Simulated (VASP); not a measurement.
Input of a VASP 6.6.1 run:

INCAR

```
SYSTEM = NbI
PREC     = Accurate       ! precision mode
ENCUT    = 500            ! plane-wave cutoff, eV
EDIFF    = 1E-6           ! SCF threshold, eV
ISMEAR   = 1              ! smearing method
SIGMA    = 0.005          ! smearing width, eV
LREAL    = .FALSE.        ! projectors in reciprocal space
LASPH    = .TRUE.         ! aspherical terms in the spheres
NELM     = 120            ! most SCF steps
ALGO     = Normal         ! electronic algorithm
ISIF     = 2              ! what is computed and relaxed
LWAVE    = .FALSE.        ! write WAVECAR
LCHARG   = .FALSE.        ! write CHGCAR
GGA      = PE             ! functional
NBANDS   = 17             ! bands
GGA_COMPAT= .FALSE.
```

Contents of KPOINTS:

```
regular mesh
0
G
  5 5 5
  0 0 0
```

POSCAR

```
NbI
1.0
    0.0000000000      2.8815973389      2.8815973389
    2.8815973389      0.0000000000      2.8815973389
    2.8815973389      2.8815973389      0.0000000000
Nb I
1 1
Direct
    0.0000000000      0.0000000000      0.0000000000
    0.5000000000      0.5000000000      0.5000000000
```

Potentials or basis: VASP PAW PBE potentials, release 64 (Nb_sv, I).

The run is started by

```console
$ cat potpaw_PBE.64/Nb_sv/POTCAR potpaw_PBE.64/I/POTCAR > POTCAR
$ mpirun -np 1 vasp_std > vasp.out
```

**Question.** What does it give for the pressure?

**Answer.** -0.2 GPa.

**Question.** Estimate the band gap on the k mesh.

**Answer.** Zero (bands 10 and 11 overlap by 2.00 eV).

Caveat: the k points lie up to 0.38 Å⁻¹ apart, too coarse for converged energies and pressures of a metal; spin-orbit coupling is left out, which moves the levels of the heavy elements.

Timing: the PBE single point behind this (2 atoms in its input) needed 11 s of wall time on one MPI rank of Intel Xeon (Emerald Rapids). The host was shared with other jobs, which can slow a run.
